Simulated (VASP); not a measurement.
# Tm3BF (Pm-3m) in VASP: further runs, part 2 of 2

VASP 6.6.1. Earlier steps stand in the parts before.

**3. Relaxation of cell and atoms, PBE**

This run uses another cell than the first one: it holds 5 atoms, not 10.

Contents of INCAR:

```
PREC = Accurate
ENCUT = 600
EDIFF = 1E-7
ISMEAR = 0
SIGMA = 0.1
LREAL = F
LASPH = T
NELM = 200
ALGO = Normal
ISIF = 3
LWAVE = F
LCHARG = F
GGA = PE
IBRION = 2
NSW = 100
EDIFFG = -0.01
GGA_COMPAT = F
NELMIN = 4
LMAXMIX = 6
```

Contents of KPOINTS:

```
Automatic mesh
0
Gamma
  8 8 8
```

Contents of POSCAR:

```
Tm3BF
1.0
    4.9266334101      0.0000000000      0.0000000000
    0.0000000000      4.9266334101      0.0000000000
    0.0000000000      0.0000000000      4.9266334101
Tm B F
3 1 1
Direct
    0.0000000000      0.5000000000      0.5000000000
    0.5000000000      0.0000000000      0.5000000000
    0.5000000000      0.5000000000      0.0000000000
    0.5000000000      0.5000000000      0.5000000000
    0.0000000000      0.0000000000      0.0000000000
```

Potentials or basis: VASP PAW PBE potentials, release 64 (Tm_3, B, F), 4f in core.

Command:

```sh
cat potpaw_PBE.64/Tm_3/POTCAR potpaw_PBE.64/B/POTCAR potpaw_PBE.64/F/POTCAR > POTCAR
mpirun -np 1 vasp_std > vasp.out
```

OUTCAR:

```text
PREC = Accurate
   ENCUT = 600
   EDIFF = 1E-7
   ISMEAR = 0
   LREAL = F
   LASPH = T
   NELM = 200
   ISIF = 3
   GGA = PE
   IBRION = 2
   NSW = 100
   EDIFFG = -0.01
   NELMIN = 4

 ion  position               nearest neighbor table
   1  0.000  0.500  0.500-   4 2.46   4 2.46   2 3.48   3 3.48   2 3.48   2 3.48   3 3.48   3 3.48
                             3 3.48   2 3.48
   2  0.500  0.000  0.500-   4 2.46   4 2.46   1 3.48   3 3.48   1 3.48   3 3.48   3 3.48   3 3.48
                             1 3.48   1 3.48
   3  0.500  0.500  0.000-   4 2.46   4 2.46   1 3.48   1 3.48   2 3.48   2 3.48   2 3.48   2 3.48
                             1 3.48   1 3.48
   4  0.500  0.500  0.500-   1 2.46   2 2.46   3 2.46   3 2.46   2 2.46   1 2.46
   5  0.000  0.000  0.000-

  LATTYP: Found a simple cubic cell.
 ALAT       =     4.9266334101

  Lattice vectors:

 A1 = (   4.9266334101,   0.0000000000,   0.0000000000)
 A2 = (   0.0000000000,   4.9266334101,   0.0000000000)
 A3 = (   0.0000000000,   0.0000000000,   4.9266334101)

Analysis of symmetry for initial positions (statically):
=====================================================================
 Subroutine PRICEL returns:
 Original cell was already a primitive cell.

 Routine SETGRP: Setting up the symmetry group for a
 simple cubic supercell.

 Subroutine GETGRP returns: Found 48 space group operations
 (whereof 48 operations were pure point group operations)
 out of a pool of 48 trial point group operations.

The static configuration has the point symmetry O_h .

Analysis of symmetry for dynamics (positions and initial velocities):
=====================================================================
[... 139 lines left out ...]
  Thomas-Fermi vector in A             =   2.243795
   LORBIT       =      0    0 simple, 1 ext, 2 COOP (PROOUT), +10 PAW based schemes
   GGA     = PE    functional components
   LHFCALC =     F    Hartree Fock is set to
   AEXX    =    0.0000 exact exchange contribution
   IVDW    =     0    specifies the selected vdW correction
   LEPSILON=     F    determine dielectric tensor
   LRPA    =     F    only Hartree local field effects (RPA)
 conjugate gradient relaxation of ions
 non-spin polarized calculation
 Gauss-broadening in eV      SIGMA  =   0.10
  energy-cutoff  :      600.00
  volume of cell :      119.58
 maximum number of plane-waves:      4032
 NGX is ok and might be reduce to    40

--------------------------------------- Ionic step        1  -------------------------------------------

 number of electron      36.9999999 magnetization

 Free energy of the ion-electron system (eV)
  ---------------------------------------------------
  ext. energy  EPLUGINS =         0.00000000
  ---------------------------------------------------
  free energy    TOTEN  =       -23.46645646 eV

  energy without entropy =      -23.44411775  energy(sigma->0) =      -23.45528710

------------------------ aborting loop because EDIFF is reached ----------------------------------------

  FORCE on cell =-STRESS in cart. coord.  units (eV):
  Direction    XX          YY          ZZ          XY          YZ          ZX
  --------------------------------------------------------------------------------------
  -------------------------------------------------------------------------------------
  Total        0.5661517      0.5661517      0.5661517      0.0000000     -0.0000000      0.0000000
  in kB        7.5856477      7.5856477      7.5856477      0.0000000     -0.0000000      0.0000000
  external PRESSURE =       7.5856477 kB  Pullay stress =       0.0000000 kB
[... 65 lines left out ...]
--------------------------------------- Ionic step        3  -------------------------------------------

 number of electron      37.0000000 magnetization

 Free energy of the ion-electron system (eV)
  ---------------------------------------------------
  ext. energy  EPLUGINS =         0.00000000
  ---------------------------------------------------
  free energy    TOTEN  =       -23.47040195 eV

  energy without entropy =      -23.44746378  energy(sigma->0) =      -23.45893286

 E-fermi :   2.3858     XC(G=0):  -9.3306

 val. band max:        2.3815581437   @ k =   0.5000   0.0000   0.0000
 cond. band min:       2.3954386388   @ k =   0.2500   0.1250   0.0000
 fundamental gap:      0.0138804951
 Fermi energy:         2.3857896718

 k-point     1 :       0.0000    0.0000    0.0000
  band No.  band energies     occupation
      1     -23.5516      2.00000
      2     -23.5516      2.00000
      3     -23.5516      2.00000
      4     -23.4126      2.00000
      5     -23.4126      2.00000
      6     -23.4126      2.00000
[... 589 lines left out ...]
     21       3.6602      0.00000
     22       3.7557      0.00000

 [... further k-points ...]

------------------------ aborting loop because EDIFF is reached ----------------------------------------

  FORCE on cell =-STRESS in cart. coord.  units (eV):
  Direction    XX          YY          ZZ          XY          YZ          ZX
  --------------------------------------------------------------------------------------
  -------------------------------------------------------------------------------------
  Total        0.0012988      0.0012988      0.0012988      0.0000000      0.0000000      0.0000000
  in kB        0.0171605      0.0171605      0.0171605      0.0000000      0.0000000      0.0000000
  external PRESSURE =       0.0171605 kB  Pullay stress =       0.0000000 kB
[... 20 lines left out ...]
  FREE ENERGIE OF THE ION-ELECTRON SYSTEM (eV)
  ---------------------------------------------------
  free  energy   TOTEN  =       -23.4704019506 eV

  energy  without entropy=      -23.4474637759  energy(sigma->0) =      -23.45893286

 reached required accuracy - stopping structural energy minimisation
```

OSZICAR:

```text
N       E                     dE             d eps       ncg     rms          rms(c)
DAV:   1     0.304981962270E+03    0.30498E+03   -0.16846E+04  1540   0.172E+03
DAV:   2     0.317869294250E+02   -0.27320E+03   -0.27014E+03  1690   0.571E+02
DAV:   3    -0.231405932389E+02   -0.54928E+02   -0.53367E+02  2616   0.135E+02
[... 31 lines left out ...]
DAV:   4    -0.234703991613E+02    0.69019E-04   -0.23234E-04  2190   0.125E-01    0.175E-02
DAV:   5    -0.234704003855E+02   -0.12242E-05   -0.20438E-05  2524   0.424E-02    0.130E-02
DAV:   6    -0.234704022187E+02   -0.18332E-05   -0.42896E-06  1936   0.137E-02    0.457E-03
DAV:   7    -0.234704019897E+02    0.22895E-06   -0.11488E-06  1916   0.741E-03    0.215E-03
DAV:   8    -0.234704019506E+02    0.39126E-07   -0.13165E-07  1354   0.297E-03
   3 F= -.23470402E+02 E0= -.23458933E+02  d E =-.394549E-02
```

CONTCAR:

```text
Tm3BF
   1.00000000000000
     4.9496195067292454    0.0000000000000000    0.0000000000000000
     0.0000000000000000    4.9496195067292454    0.0000000000000000
    -0.0000000000000000   -0.0000000000000000    4.9496195067292454
  Tm              B               F
     3     1     1
Direct
     0.0000000000000000    0.5000000000000000    0.5000000000000000
     0.5000000000000000    0.0000000000000000    0.5000000000000000
     0.5000000000000000    0.5000000000000000    0.0000000000000000
     0.5000000000000000    0.5000000000000000    0.5000000000000000
     0.0000000000000000    0.0000000000000000    0.0000000000000000

  0.00000000E+00  0.00000000E+00  0.00000000E+00
  0.00000000E+00  0.00000000E+00  0.00000000E+00
  0.00000000E+00  0.00000000E+00  0.00000000E+00
  0.00000000E+00  0.00000000E+00  0.00000000E+00
  0.00000000E+00  0.00000000E+00  0.00000000E+00
```

Run time: 2.6 min. Hardware: 1 thread of Intel Xeon 6975P-C (Granite Rapids), shared host; peak memory 0.33 GiB.

Results:

```yaml
Free_energy: -23.4704 eV
Relaxed_volume: 24.25 Å³/atom
Relaxed_cell: a = 4.950 Å, b = 4.950 Å, c = 4.950 Å, α = 90.00°, β = 90.00°, γ = 90.00°
Space_group_after_relaxing_to_0.1_Å: Pm-3m (No. 221)
Energy_gained_by_relaxing: 0.8 meV/atom
Ionic_steps: 3
Pressure_after_relaxing: 0.0 GPa
Band_gap_on_the_k_mesh: zero (an odd number of electrons rules out a gap without spin polarisation)
```

The path:
| step | energy change (eV) | largest force (eV/Å) | pressure (GPa) | volume (Å³) |
| --- | --- | --- | --- | --- |
| 1 | 0.0000 | 0.0000 | 0.76 | 119.58 |
| 2 | -0.0038 | 0.0000 | -0.13 | 121.55 |
| 3 | -0.0039 | 0.0000 | 0.00 | 121.26 |

Final structure:
```yaml
crystal:
  lattice:
    - [4.94962, 0.00000, 0.00000]
    - [0.00000, 4.94962, 0.00000]
    - [0.00000, 0.00000, 4.94962]
  atoms:
    - { symbol: Tm, position: [0.00000, 0.50000, 0.50000] }
    - { symbol: Tm, position: [0.50000, 0.00000, 0.50000] }
    - { symbol: Tm, position: [0.50000, 0.50000, 0.00000] }
    - { symbol: B, position: [0.50000, 0.50000, 0.50000] }
    - { symbol: F, position: [0.00000, 0.00000, 0.00000] }
```

Caveat: spin-orbit coupling is left out, which moves the levels of the heavy elements; the 4f electrons are frozen in the core, so they carry no moment and show no levels; an odd number of electrons without spin polarisation forces a metal; a magnetic or distorted state may lie lower; the run has no spin polarisation. With open d or f shells a metallic result of PBE can be an artefact of self-interaction; +U or a hybrid may open a gap.
